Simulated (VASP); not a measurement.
# Y (Cmmm) in VASP: further runs

The runs below take Y through single point, relaxation of cell and atoms, with PBE.

All numbers are computed with VASP 6.6.1; they aren't measurements. Logs are shortened: lines on timing, memory, paths and dates and some standing lists are left out, and cuts for length are marked.

**1. The cell of the first run**

Symmetry: Cmmm, No. 65, orthorhombic system. Conventional cell: a = 4.100 Å, b = 6.304 Å, c = 5.656 Å, α = 90.00°, β = 90.00°, γ = 90.00°. Y (site symmetry mmm) has 6 Y at 3.76 to 4.10 Å within 4.9 Å.

The cell was generated, and may not be a known phase.

**2. Single point, PBE**

INCAR

```
PREC = Accurate ; ENCUT = 520
EDIFF = 1E-6 ; ISMEAR = 0
SIGMA = 0.1 ; LREAL = F
LASPH = T ; NELM = 100
ALGO = Normal ; ISIF = 2
LWAVE = F ; LCHARG = F
GGA = PE ; NBANDS = 12
```

KPOINTS

```
Automatic mesh
0
Gamma
  6 6 4
```

POSCAR

```
Y
1.0
    2.0499403500     -3.1519330900      0.0000000000
    2.0499403500      3.1519330900      0.0000000000
    0.0000000000      0.0000000000      5.6558066100
Y
1
Direct
    0.0000000000      0.0000000000      0.0000000000
```

Potentials or basis: VASP PAW PBE potentials, release 64 (Y_sv).

On the command line:

```
$ cat potpaw_PBE.64/Y_sv/POTCAR > POTCAR
$ mpirun -np 1 vasp_std > vasp.out
```

OUTCAR:

```text
PREC = Accurate
   ENCUT = 520
   EDIFF = 1E-6
   ISMEAR = 0
   LREAL = F
   LASPH = T
   NELM = 100
   ISIF = 2
   GGA = PE

 ion  position               nearest neighbor table
   1  0.000  0.000  0.000-

  LATTYP: Found a base centered orthorhombic cell.
 ALAT       =     4.0998807000
 B/A-ratio  =     1.5375730762
 C/A-ratio  =     1.3795051671

  Lattice vectors:

 A1 = (   2.0499403500,  -3.1519330900,   0.0000000000)
 A2 = (   2.0499403500,   3.1519330900,   0.0000000000)
 A3 = (   0.0000000000,   0.0000000000,   5.6558066100)

Analysis of symmetry for initial positions (statically):
=====================================================================
 Subroutine PRICEL returns:
 Original cell was already a primitive cell.

 Routine SETGRP: Setting up the symmetry group for a
 base centered orthorhombic supercell.

 Subroutine GETGRP returns: Found  8 space group operations
 (whereof  8 operations were pure point group operations)
 out of a pool of  8 trial point group operations.

The static configuration has the point symmetry D_2h.

Analysis of symmetry for dynamics (positions and initial velocities):
=====================================================================
 Subroutine PRICEL returns:
 Original cell was already a primitive cell.

 Routine SETGRP: Setting up the symmetry group for a
 base centered orthorhombic supercell.

 Subroutine GETGRP returns: Found  8 space group operations
 (whereof  8 operations were pure point group operations)
 out of a pool of  8 trial point group operations.

The dynamic configuration has the point symmetry D_2h.

 Subroutine INISYM returns: Found  8 space group operations
 (whereof  8 operations are pure point group operations),
 and found     1 'primitive' translations

----------------------------------------------------------------------------------------

                                     Primitive cell

  volume of cell :      73.0874

  direct lattice vectors                    reciprocal lattice vectors
     2.049940350 -3.151933090  0.000000000     0.243909536 -0.158632809  0.000000000
     2.049940350  3.151933090  0.000000000     0.243909536  0.158632809  0.000000000
     0.000000000  0.000000000  5.655806610     0.000000000  0.000000000  0.176809440

  length of vectors
     3.759911919  3.759911919  5.655806610     0.290957437  0.290957437  0.176809440

  position of ions in fractional coordinates (direct lattice)
     0.000000000  0.000000000  0.000000000

  ion indices of the primitive-cell ions
   primitive index   ion index
                 1           1

----------------------------------------------------------------------------------------

 KPOINTS: Automatic mesh

Automatic generation of k-mesh.
 Grid dimensions read from file:
 generate k-points for:    6    6    4

 Generating k-lattice:

  Cartesian coordinates                     Fractional coordinates (reciprocal lattice)
     0.040651589 -0.026438802  0.000000000     0.166666667  0.000000000  0.000000000
     0.040651589  0.026438802  0.000000000     0.000000000  0.166666667  0.000000000
     0.000000000  0.000000000  0.044202360     0.000000000  0.000000000  0.250000000

  Length of vectors
     0.048492906  0.048492906  0.044202360

  Shift w.r.t. Gamma in fractional coordinates (k-lattice)
     0.000000000  0.000000000  0.000000000

 Subroutine IBZKPT returns following result:
 ===========================================

 Found     39 irreducible k-points:

 Following reciprocal coordinates:
            Coordinates               Weight
  0.000000  0.000000  0.000000      1.000000
  0.166667  0.000000  0.000000      4.000000
  0.333333  0.000000  0.000000      4.000000
  0.500000  0.000000  0.000000      2.000000
  0.166667  0.166667  0.000000      2.000000
  0.333333  0.166667  0.000000      4.000000
[... 16 lines left out ...]
  0.333333  0.333333  0.250000      4.000000
  0.500000  0.333333  0.250000      8.000000
 [... further k-points ...]
   k-points           NKPTS =     39   k-points in BZ     NKDIM =     39   number of bands    NBANDS=     12
   number of dos      NEDOS =    301   number of ions     NIONS =      1
   total plane-waves  NPLWV =  32928
   dimension x,y,z NGX =    28 NGY =   28 NGZ =   42
   dimension x,y,z NGXF=    56 NGYF=   56 NGZF=   84
   ions per type =               1
   NGX,Y,Z   is equivalent  to a cutoff of  12.38, 12.38, 12.35 a.u.
   NGXF,Y,Z  is equivalent  to a cutoff of  24.76, 24.76, 24.69 a.u.
 SYSTEM =  unknown system
   PREC   = accura    normal or accurate (medium, high low for compatibility)
   ISTART =      0    job   : 0-new  1-cont  2-samecut
   ICHARG =      2    charge: 1-file 2-atom 10-const
   ISPIN  =      1    spin polarized calculation?
   LNONCOLLINEAR =      F non collinear calculations
   LSORBIT =      F    spin-orbit coupling
   LASPH  =      T    aspherical Exc in radial PAW
   ENCUT  =  520.0 eV  38.22 Ry    6.18 a.u.   6.99  6.99 10.52*2*pi/ulx,y,z
   NELM   =    100;   NELMIN=  2; NELMDL= -5     # of ELM steps
   EDIFF  = 0.1E-05   stopping-criterion for ELM
   LREAL  =      F    real-space projection
   EDIFFG = 0.1E-04   stopping-criterion for IOM
   NSW    =      0    number of steps for IOM
   IBRION =     -1    ionic relax: 0-MD 1-quasi-New 2-CG
   NFREE  =      0    steps in history (QN), initial steepest desc. (CG)
   ISIF   =      2    stress and relaxation
   ISYM   =      2    0-nonsym 1-usesym 2-fastsym
   POTIM  = 0.5000    time-step for ionic-motion
   TEBEG  =    0.0;   TEEND  =   0.0 temperature during run
   PSTRESS=    0.0 pullay stress
   NELECT =      11.0000    total number of electrons
   NUPDOWN=      -1.0000    fix difference up-down
   EMIN   =  10.00;   EMAX   =-10.00  energy-range for DOS
   EFERMI =   0.00;   METHOD = LEGACY
   ISMEAR =     0;   SIGMA  =   0.10  broadening in eV -4-tet -1-fermi 0-gaus
   EFERMI_NEDOS =   21; number of points for ismear=-14 and -15
   IALGO  =     38    algorithm
   IMIX   =      4    mixing-type and parameters
     AMIX     =   0.40;   BMIX     =  1.00
     AMIX_MAG =   1.60;   BMIX_MAG =  1.00
  volume/ion in A,a.u.               =      73.09       493.22
  Fermi-wavevector in a.u.,A,eV,Ry     =   0.870813  1.645598 10.317501  0.758315
  Thomas-Fermi vector in A             =   1.989831
   LORBIT       =      0    0 simple, 1 ext, 2 COOP (PROOUT), +10 PAW based schemes
   GGA     = PE    functional components
   LHFCALC =     F    Hartree Fock is set to
   AEXX    =    0.0000 exact exchange contribution
   IVDW    =     0    specifies the selected vdW correction
   LEPSILON=     F    determine dielectric tensor
   LRPA    =     F    only Hartree local field effects (RPA)
 non-spin polarized calculation
 Gauss-broadening in eV      SIGMA  =   0.10
  energy-cutoff  :      520.00
  volume of cell :       73.09
 maximum number of plane-waves:      1990
   NGX = 13   NGY = 13   NGZ = 21

 number of electron      10.9999999 magnetization

 Free energy of the ion-electron system (eV)
  ---------------------------------------------------
  ext. energy  EPLUGINS =         0.00000000
  ---------------------------------------------------
  free energy    TOTEN  =        -4.80035258 eV

  energy without entropy =       -4.77808928  energy(sigma->0) =       -4.78922093

 E-fermi :  -0.0426     XC(G=0):  -6.5185

 val. band max:       -0.0451256120   @ k =   0.5000   0.5000   0.2500
 cond. band min:      -0.0227598994   @ k =  -0.3333   0.3333   0.2500
 fundamental gap:      0.0223657126
 Fermi energy:        -0.0425696254

 k-point     1 :       0.0000    0.0000    0.0000
  band No.  band energies     occupation
      1     -44.2598      2.00000
      2     -24.3123      2.00000
      3     -24.0028      2.00000
      4     -23.9709      2.00000
      5      -3.4714      2.00000
      6      -0.1827      1.95256
      7       0.5625      0.00000
      8       1.7433      0.00000
      9       1.9483      0.00000
     10       2.3649      0.00000
     11       2.5459      0.00000
     12       5.6092      0.00000

 k-point     2 :       0.1667    0.0000    0.0000
  band No.  band energies     occupation
      1     -44.2564      2.00000
      2     -24.3069      2.00000
      3     -24.0404      2.00000
      4     -23.9872      2.00000
      5      -3.0135      2.00000
      6       0.0510      0.18561
      7       0.4592      0.00000
      8       1.0939      0.00000
      9       1.8822      0.00000
     10       2.4117      0.00000
     11       3.4660      0.00000
     12       5.6117      0.00000

 k-point     3 :       0.3333    0.0000    0.0000
  band No.  band energies     occupation
      1     -44.2495      2.00000
      2     -24.2961      2.00000
      3     -24.1325      2.00000
      4     -24.0014      2.00000
      5      -1.9077      2.00000
      6       0.0211      0.36803
      7       0.3947      0.00000
      8       0.7688      0.00000
      9       2.2675      0.00000
     10       2.6420      0.00000
     11       4.6296      0.00000
     12       5.1401      0.00000
[... 286 lines left out ...]
 k-point    23 :       0.3333    0.3333    0.2500
  band No.  band energies     occupation
      1     -44.2416      2.00000
      2     -24.2846      2.00000
      3     -24.1369      2.00000
      4     -24.1107      2.00000
      5      -0.2507      1.99675
      6       0.2424      0.00006
      7       0.6235      0.00000
      8       0.6664      0.00000
      9       1.3081      0.00000
     10       3.3197      0.00000
     11       4.8636      0.00000
     12       5.1066      0.00000

 k-point    24 :       0.5000    0.3333    0.2500
  band No.  band energies     occupation
      1     -44.2405      2.00000
      2     -24.2835      2.00000
      3     -24.1731      2.00000
      4     -24.0812      2.00000
      5      -0.7519      2.00000
      6       0.0421      0.23089
      7       0.4453      0.00000
      8       1.3478      0.00000
      9       1.3840      0.00000
     10       3.6749      0.00000
     11       4.3896      0.00000
     12       4.9982      0.00000

 [... further k-points ...]

------------------------ aborting loop because EDIFF is reached ----------------------------------------

  FORCE on cell =-STRESS in cart. coord.  units (eV):
  Direction    XX          YY          ZZ          XY          YZ          ZX
  --------------------------------------------------------------------------------------
  -------------------------------------------------------------------------------------
  Total       -2.5577344     -2.0149727     -1.4998605     -0.0000000      0.0000000      0.0000000
  in kB      -56.0690597    -44.1709749    -32.8790063     -0.0000000      0.0000000      0.0000000
  external PRESSURE =     -44.3730136 kB  Pullay stress =       0.0000000 kB

 VOLUME and BASIS-vectors are now :
 -----------------------------------------------------------------------------
  energy-cutoff  :      520.00
  volume of cell :       73.09
      direct lattice vectors                 reciprocal lattice vectors
     2.049940350 -3.151933090  0.000000000     0.243909536 -0.158632809  0.000000000
     2.049940350  3.151933090  0.000000000     0.243909536  0.158632809  0.000000000
     0.000000000  0.000000000  5.655806610     0.000000000  0.000000000  0.176809440

 POSITION                                       TOTAL-FORCE (eV/Angst)
 -----------------------------------------------------------------------------------
      0.00000      0.00000      0.00000         0.000000      0.000000      0.000000
 -----------------------------------------------------------------------------------
    total drift:                               -0.000000      0.000000     -0.000000

  FREE ENERGIE OF THE ION-ELECTRON SYSTEM (eV)
  ---------------------------------------------------
  free  energy   TOTEN  =        -4.8003525794 eV

  energy  without entropy=       -4.7780892759  energy(sigma->0) =       -4.78922093
```

Run time: 13 s. Hardware: 1 thread of Intel Xeon 6975P-C (Granite Rapids), shared host; peak memory 0.19 GiB.

What came out:

```yaml
Free_energy: -4.8004 eV
Pressure: -4.4 GPa
Band_gap_on_the_k_mesh: zero (an odd number of electrons rules out a gap without spin polarisation)
```

Levels at points of the mesh, in eV from the Fermi level:
| k point | band 3 | band 4 | band 5 | band 6 | band 7 | band 8 | band 9 | band 10 |
| --- | --- | --- | --- | --- | --- | --- | --- | --- |
| (0.00, 0.00, 0.00) | -23.96 | -23.93 | -3.43 | -0.14 | 0.61 | 1.79 | 1.99 | 2.41 |
| (0.50, 0.00, 0.00) | -24.14 | -23.96 | -1.25 | 0.19 | 0.39 | 0.82 | 2.24 | 3.15 |
| (0.50, 0.50, 0.00) | -24.15 | -24.04 | -1.05 | 0.22 | 0.91 | 1.10 | 1.74 | 3.68 |
| (0.00, 0.00, 0.50) | -23.96 | -23.93 | -3.09 | -0.46 | 0.62 | 1.12 | 1.80 | 2.35 |
| (0.50, 0.00, 0.50) | -24.14 | -23.96 | -1.12 | -0.24 | 0.86 | 1.69 | 2.17 | 2.59 |
| (0.50, 0.50, 0.50) | -24.15 | -24.04 | -0.95 | -0.15 | 1.39 | 1.62 | 1.88 | 3.27 |

Caveat: the cell stands under tension.

[end of part 1 of 2]

The gap in the log of VASP goes by the Fermi energy; the results here count the filled bands.